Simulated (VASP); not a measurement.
**Fe: single point with r2SCAN**

Crystal: Fe.

```
Fe
1.0
    -1.36502    1.36502    1.36502
     1.36502   -1.36502    1.36502
     1.36502    1.36502   -1.36502
Fe
1
Direct
  0.00000 0.00000 0.00000
```

| Item | Value |
| --- | --- |
| Program | VASP 6.6.1 |
| Task | single point |
| Functional | r2SCAN |
| Potentials or basis | VASP PAW PBE potentials, release 64 (Fe) |
| Cutoff | 660 eV |
| k mesh | 16 × 16 × 16 |
| Occupations | methfessel-paxton, width 0.1 eV |
| Spin | no spin polarisation |

The pressure is -0.3 GPa and the band gap on the k mesh is zero (bands 4 and 5 overlap by 2.13 eV).

Levels at points of the mesh, in eV from the Fermi level:
| k point | band 1 | band 2 | band 3 | band 4 | band 5 | band 6 | band 7 | band 8 | band 9 |
| --- | --- | --- | --- | --- | --- | --- | --- | --- | --- |
| (0.00, 0.00, 0.00) | -9.60 | -2.03 | -2.03 | -2.03 | 0.00 | 0.00 | 27.18 | 27.18 | 27.18 |
| (0.50, 0.00, 0.00) | -5.36 | -3.44 | -0.06 | 0.28 | 0.36 | 1.34 | 9.16 | 20.17 | 23.39 |
| (0.50, 0.50, 0.50) | -5.06 | -5.06 | 1.00 | 1.00 | 1.00 | 11.31 | 11.31 | 11.31 | 17.59 |

Wall time 58 s on 1 thread of Intel Xeon 8481C, with other jobs on the host, peak memory 0.15 GiB.

Caveat: the PAW data sets were made with another functional, which shifts forces and pressure a little; the run has no spin polarisation. Spin polarisation is off, so any magnetic state and its effect on volume and gap are missing.
